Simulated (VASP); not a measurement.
# BeTe in VASP: a series of runs, part 2 of 2

VASP 6.6.1. The steps go on from the part before.

### Step 3. Single point, PBE

INCAR

```
SYSTEM = BeTe
PREC = Accurate
ENCUT = 520
EDIFF = 1E-6
ISMEAR = 0
SIGMA = 0.1
LREAL = .False.
LASPH = .True.
NELM = 120
ALGO = Normal
ISIF = 2
LWAVE = .False.
LCHARG = .False.
LDIPOL = .True.
IDIPOL = 3
DIPOL = 0.5 0.5 0.500
GGA = PE
NBANDS = 11
GGA_COMPAT = .False.
NELMDL = -8
```

KPOINTS

```
Automatic mesh
0
Gamma
  4 4 1
  0 0 0
```

POSCAR

```
BeTe
1.0
    3.9173720000      0.0000000000      0.0000000000
    0.0000000000      5.5400000000      0.0000000000
    0.0000000000      0.0000000000     14.0000000000
Be Te
1 1
Direct
    0.5000000000      0.5001000000      0.5000000000
    0.0000000000      0.2501000000      0.5000000000
```

Potentials or basis: VASP PAW PBE potentials, release 64 (Be, Te).

Launch:

```sh
> cat potpaw_PBE.64/Be/POTCAR potpaw_PBE.64/Te/POTCAR > POTCAR
> mpirun -np 1 vasp_std > vasp.out
```

OUTCAR:

```text
SYSTEM = BeTe
   PREC = Accurate
   ENCUT = 520
   EDIFF = 1E-6
   ISMEAR = 0
   LREAL = .False.
   LASPH = .True.
   NELM = 120
   ISIF = 2
   GGA = PE
   NELMDL = -8

 ion  position               nearest neighbor table
   1  0.500  0.500  0.500-   2 2.40   2 2.40
   2  0.000  0.250  0.500-   1 2.40   1 2.40

  LATTYP: Found a simple orthorhombic cell.
 ALAT       =     3.9173720000
 B/A-ratio  =     1.4142134063
 C/A-ratio  =     3.5738244925

  Lattice vectors:

 A1 = (   3.9173720000,   0.0000000000,   0.0000000000)
 A2 = (   0.0000000000,   5.5400000000,   0.0000000000)
 A3 = (   0.0000000000,   0.0000000000,  14.0000000000)

Analysis of symmetry for initial positions (statically):
=====================================================================
 Subroutine PRICEL returns:
 Original cell was already a primitive cell.

 Routine SETGRP: Setting up the symmetry group for a
 simple orthorhombic supercell.

 Subroutine GETGRP returns: Found  4 space group operations
 (whereof  4 operations were pure point group operations)
 out of a pool of  8 trial point group operations.

The static configuration has the point symmetry C_2v.

Analysis of symmetry for dynamics (positions and initial velocities):
=====================================================================
 Subroutine PRICEL returns:
 Original cell was already a primitive cell.

 Routine SETGRP: Setting up the symmetry group for a
 simple orthorhombic supercell.

 Subroutine GETGRP returns: Found  4 space group operations
 (whereof  4 operations were pure point group operations)
 out of a pool of  8 trial point group operations.

The dynamic configuration has the point symmetry C_2v.

 Subroutine INISYM returns: Found  4 space group operations
 (whereof  4 operations are pure point group operations),
 and found     1 'primitive' translations

----------------------------------------------------------------------------------------
[... 111 lines left out ...]
  volume of cell :      303.83
 maximum number of plane-waves:      8201
 NGX is ok and might be reduce to    30

 dipolmoment           0.000000      0.000000     -0.000000 electrons x Angstroem

 number of electron       7.9999999 magnetization

 dipolmoment           0.000000      0.000000      0.000000 electrons x Angstroem

 Free energy of the ion-electron system (eV)
  ---------------------------------------------------
  ext. energy  EPLUGINS =         0.00000000
  ---------------------------------------------------
  free energy    TOTEN  =        -5.54009904 eV

  energy without entropy =       -5.54009904  energy(sigma->0) =       -5.54009904

 E-fermi :  -3.2451     XC(G=0):  -2.4002

 val. band max:       -3.6799206115   @ k =   0.5000   0.5000   0.0000
 cond. band min:      -2.8197841020   @ k =   0.5000   0.5000   0.0000
 fundamental gap:      0.8601365095
 Fermi energy:        -3.2451468327

 k-point     1 :       0.0000    0.0000    0.0000
  band No.  band energies     occupation
      1     -13.8957      2.00000
      2      -5.6887      2.00000
      3      -4.9019      2.00000
      4      -4.3790      2.00000
      5      -2.7358      0.00000
      6       0.4492      0.00000
      7       0.4526      0.00000
      8       0.9610      0.00000
      9       1.6130      0.00000
     10       2.4225      0.00000
     11       2.7688      0.00000
[... 99 lines left out ...]
 k-point     9 :       0.5000    0.5000    0.0000
  band No.  band energies     occupation
      1     -13.2091      2.00000
      2      -7.6549      2.00000
      3      -5.3900      2.00000
      4      -3.6799      2.00000
      5      -2.8198      0.00000
      6      -0.9376      0.00000
      7       2.9411      0.00000
      8       3.1403      0.00000
      9       3.3952      0.00000
     10       3.4097      0.00000
     11       3.8216      0.00000

------------------------ aborting loop because EDIFF is reached ----------------------------------------

 vacuum level on the upper side and lower side of the slab       (xc-potential included)        -0.007        -0.007

  FORCE on cell =-STRESS in cart. coord.  units (eV):
  Direction    XX          YY          ZZ          XY          YZ          ZX
  --------------------------------------------------------------------------------------
  -------------------------------------------------------------------------------------
  Total       -1.5675261     -3.1330719     -0.0014769      0.0000000      0.0000000      0.0000000
  in kB       -8.2659494    -16.5214563     -0.0077882      0.0000000      0.0000000      0.0000000
  external PRESSURE =      -8.2650646 kB  Pullay stress =       0.0000000 kB

 VOLUME and BASIS-vectors are now :
 -----------------------------------------------------------------------------
  energy-cutoff  :      520.00
  volume of cell :      303.83
      direct lattice vectors                 reciprocal lattice vectors
     3.917372000  0.000000000  0.000000000     0.255273178  0.000000000  0.000000000
     0.000000000  5.540000000  0.000000000     0.000000000  0.180505415  0.000000000
     0.000000000  0.000000000 14.000000000     0.000000000  0.000000000  0.071428571

 POSITION                                       TOTAL-FORCE (eV/Angst)
 -----------------------------------------------------------------------------------
      1.95869      2.77055      7.00000         0.000000     -1.986707      0.000000
      0.00000      1.38555      7.00000         0.000000      1.986707      0.000000
 -----------------------------------------------------------------------------------
    total drift:                               -0.000000     -0.000053     -0.000000

  FREE ENERGIE OF THE ION-ELECTRON SYSTEM (eV)
  ---------------------------------------------------
  free  energy   TOTEN  =        -5.5400990425 eV

  energy  without entropy=       -5.5400990424  energy(sigma->0) =       -5.54009904

 vacuum level on the upper side and lower side of the slab         1.593         1.593
```

Run time: 42 s. Hardware: 1 thread of Intel Xeon Platinum 8375C at 2.90GHz (Ice Lake), shared host; peak memory 0.35 GiB.

Results:

```yaml
Free_energy: -5.5401 eV
Largest_force: 1.987 eV/Å
Band_gap_on_the_k_mesh: 0.86 eV
```

Forces on the atoms (eV/Å):
```
Be   0.000 -1.987  0.000
Te   0.000  1.987  0.000
```

Levels at points of the mesh, in eV from the valence-band top:
```
           k point  band 1  band 2  band 3  band 4  band 5  band 6  band 7  band 8  band 9
(0.00, 0.00, 0.00)  -10.22   -2.01   -1.22   -0.70    0.94    4.13    4.13    4.64    5.29
(0.50, 0.00, 0.00)   -9.56   -4.06   -1.27   -0.06    1.58    2.59    4.50    5.03    6.79
(0.00, 0.50, 0.00)  -10.18   -2.72   -1.10   -0.65    2.72    3.25    4.04    5.48    5.95
(0.50, 0.50, 0.00)   -9.53   -3.97   -1.71    0.00    0.86    2.74    6.62    6.82    7.08
```

Caveat: spin-orbit coupling is left out, which moves the levels of the heavy elements.

### Step 4. Single point, PBE

This run uses another cell than the first one.

INCAR

```
ALGO = Normal
DIPOL = 0.5 0.5 0.294
EDIFF = 1E-6
ENCUT = 520
GGA = PE
GGA_COMPAT = False
IDIPOL = 3
ISIF = 2
ISMEAR = 0
LASPH = True
LCHARG = True
LDIPOL = True
LELF = True
LREAL = False
LVACPOTAV = True
LVHAR = True
LWAVE = False
NBANDS = 11
NELM = 120
NELMDL = -8
PREC = Accurate
SIGMA = 0.1
```

KPOINTS

```
k-points
0
Gamma
  4 4 1
```

POSCAR

```
BeTe
1.0
    4.0717322988      0.0000000000      0.0000000000
    0.0000000000      5.4875500129      0.0000000000
    0.0000000000      0.0000000000     23.8000000000
Be Te
1 1
Direct
    0.5000000000      0.4570486771      0.2941176471
    0.0000000000      0.2931513229      0.2941176471
```

Launch:

```sh
> cat potpaw_PBE.64/Be/POTCAR potpaw_PBE.64/Te/POTCAR > POTCAR
> mpirun -np 1 vasp_std > vasp.out
```

It took 97 s on 1 thread of Intel Xeon Platinum 8375C at 2.90GHz (Ice Lake), shared host; peak memory 0.52 GiB.

Results (log left out):

```yaml
Free_energy: -5.9561 eV
Largest_force: 0.013 eV/Å
Band_gap_on_the_k_mesh: 1.77 eV
```

Forces on the atoms (eV/Å):
```
Be   0.000  0.013  0.000
Te   0.000 -0.013  0.000
```

Levels at points of the mesh, in eV from the valence-band top:
```csv
k point,band 2,band 3,band 4,band 5,band 6,band 7
"(0.00, 0.00, 0.00)",-1.94,-1.37,-1.21,2.53,3.52,5.05
"(0.50, 0.00, 0.00)",-4.34,-0.73,-0.05,2.32,2.63,5.87
"(0.00, 0.50, 0.00)",-1.92,-1.91,-1.13,3.46,4.21,4.39
"(0.50, 0.50, 0.00)",-4.29,-1.08,0.00,1.77,2.74,7.12
```

Caveat: spin-orbit coupling is left out, which moves the levels of the heavy elements.
